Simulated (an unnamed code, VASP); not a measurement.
## Re: VASP beside the unnamed code

Contents of INCAR:

```
SYSTEM = Re
PREC     = Accurate       ! precision mode
ENCUT    = 520            ! plane-wave cutoff, eV
EDIFF    = 1E-7           ! SCF threshold, eV
ISMEAR   = -1             ! smearing method
SIGMA    = 0.1            ! smearing width, eV
LREAL    = .FALSE.        ! projectors in reciprocal space
LASPH    = .TRUE.         ! aspherical terms in the spheres
NELM     = 60             ! most SCF steps
ALGO     = Normal         ! electronic algorithm
ISIF     = 2              ! what is computed and relaxed
LWAVE    = .FALSE.        ! write WAVECAR
LCHARG   = .FALSE.        ! write CHGCAR
GGA      = CA             ! functional
NBANDS   = 10             ! bands
```

Contents of KPOINTS:

```
Automatic mesh
0
G
  16 16 16
  0 0 0
```

File POSCAR:

```
Re
1.0
   -1.5347531587      1.5347531587      1.5347531587
    1.5347531587     -1.5347531587      1.5347531587
    1.5347531587      1.5347531587     -1.5347531587
Re
1
Direct
    0.0000000000      0.0000000000      0.0000000000
```

Input for the unnamed code:

```yaml
crystal:
  lattice:
    - [-1.5347531587, 1.5347531587, 1.5347531587]
    - [1.5347531587, -1.5347531587, 1.5347531587]
    - [1.5347531587, 1.5347531587, -1.5347531587]
  atoms:
    - { symbol: Re, position: [0.0, 0.0, 0.0] }
hamiltonian:
  xc: lda
  pseudopotentials:
    kind: paw
    paw:
      Re: "pseudopotentials/Re.paw"
basis:
  ecutwfc: 420
  fft_grid_basis: typed
kpoints:
  mp_grid: { grid: [16, 16, 16], shift: [0, 0, 0] }
magnetization:
  spin_polarized: false
scf:
  occupations: { method: fermi_dirac, width: 0.1 }
  lower_state_search: "off"
output:
  stress: true
```

Alike in both runs: task single point; functional LDA; k mesh 16 × 16 × 16; occupations fermi-dirac, width 0.1 eV; no spin polarisation.

```csv
,VASP,unnamed code
version,VASP 6.6.1,unnamed code
potentials or method,"VASP PAW LDA potentials, release 64 (Re), cutoff 520 eV","plane waves (420 eV) with PAW, scalar-relativistic"
valence electrons in the cell,7,15
```

The unnamed code gave:

```
pressure (GPa) : 0.4
```

Problem. Estimate VASP's values.

Solution. Pressure (GPa): 1.8.

LDA's correlation is that of Perdew and Zunger in VASP and of Perdew and Wang (1992) in the unnamed code. VASP's potentials hold 7 valence electrons a cell and the unnamed code's 15, so a difference there can come from the potentials and not from the codes.

Neither program's run includes spin-orbit coupling.

Cost of the runs:

- unnamed code: 0.9 s of wall time on 2 threads of an Arm Neoverse V1.

Each time is that of a single run on a host shared with other jobs, which can slow it. A time includes anything else that the run computed. The unnamed code was a development build.
